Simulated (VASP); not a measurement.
BaScC2: single point with PBE

BaScC2:

```xyz
8
Lattice="3.1741 -3.6111 0.0000 3.1741 3.6111 0.0000 0.0000 0.0000 8.1944" Properties=species:S:1:pos:R:3 pbc="T T T"
Ba    3.1741    0.0000    0.0000
Ba    3.1741    0.0000    4.0972
Sc    0.0000    0.0000    0.0000
Sc    0.0000    0.0000    4.0972
C     4.6327   -0.2304    2.0486
C     1.7154    0.2304    6.1458
C     1.7154   -0.2304    2.0486
C     4.6327    0.2304    6.1458
```

The cell was generated, and may not be a known phase.

* Program: VASP 6.6.1
* Task: single point
* Functional: PBE
* Potentials or basis: VASP PAW PBE potentials, release 64 (Ba_sv, Sc_sv, C)
* Cutoff: 520 eV
* k mesh: 4 × 4 × 2
* Occupations: gaussian, width 0.1 eV
* Spin: collinear spin
* Starting moments: [0.0, 0.0, 0.0, 0.0, 1.0, 1.0, 1.0, 1.0] μB
* Dipole correction: no
* Further INCAR settings: ALGO = Normal; EDIFF = 1e-06; NBANDS = 43

The pressure is 0.1 GPa and the largest force is 2.795 eV/Å. The net moment is 0.23 μB per cell, the site moments are Ba +0.01; Sc +0.03; C +0.02 μB and the valence electrons inside the program's atomic spheres are Ba 8.31; Sc 9.19; C 2.14.

Forces on the atoms (eV/Å):
```
Ba   0.000  0.000  0.000
Ba   0.000  0.000  0.000
Sc   0.000  0.000  0.000
Sc   0.000  0.000  0.000
C    2.767 -0.398  0.000
C   -2.767  0.398  0.000
C   -2.767 -0.398  0.000
C    2.767  0.398  0.000
```

Stress tensor (GPa, compression positive):
```
 3.89  0.00  0.00
 0.00  1.39  0.00
 0.00  0.00 -5.10
```

Levels at points of the mesh, in eV from the Fermi level:
Spin up:
```
           k point  band 25  band 26  band 27  band 28  band 29  band 30  band 31  band 32  band 33  band 34
(0.00, 0.00, 0.00)    -0.71    -0.37    -0.27    -0.21    -0.17     0.01     0.07     0.26     0.62     0.78
(0.50, 0.00, 0.00)    -1.04    -0.95    -0.67    -0.62    -0.55    -0.35    -0.30    -0.03     0.78     1.06
(0.50, 0.50, 0.00)    -1.48    -0.47     0.15     0.22     0.41     0.56     0.63     0.71     0.78     1.16
(0.00, 0.00, 0.50)    -1.48    -1.48    -0.81    -0.81    -0.36    -0.36     0.45     0.45     0.49     0.49
(0.50, 0.00, 0.50)    -1.01    -1.01    -0.74    -0.74    -0.16    -0.16     0.17     0.17     1.04     1.04
(0.50, 0.50, 0.50)    -1.06    -1.06    -1.00    -1.00     0.53     0.53     0.60     0.60     0.64     0.64
```
Spin down:
```tsv
k point	band 27	band 28	band 29	band 30	band 31	band 32
(0.00, 0.00, 0.00)	-0.26	-0.15	-0.14	0.08	0.09	0.28
(0.50, 0.00, 0.00)	-0.64	-0.58	-0.51	-0.33	-0.25	0.03
(0.50, 0.50, 0.00)	0.22	0.25	0.42	0.58	0.65	0.74
(0.00, 0.00, 0.50)	-0.77	-0.77	-0.34	-0.34	0.47	0.47
(0.50, 0.00, 0.50)	-0.72	-0.72	-0.12	-0.12	0.21	0.21
(0.50, 0.50, 0.50)	-0.97	-0.97	0.55	0.55	0.66	0.66
```

Wall time 14 min on 1 thread of Intel Xeon 8259CL, with other jobs on the host, peak memory 0.41 GiB.

Caveat: the k points lie up to 0.38 Å⁻¹ apart; spin-orbit coupling is left out, which moves the levels of the heavy elements; forces of over 1 eV/Å act on the atoms, so gaps and moduli don't describe the material at rest.
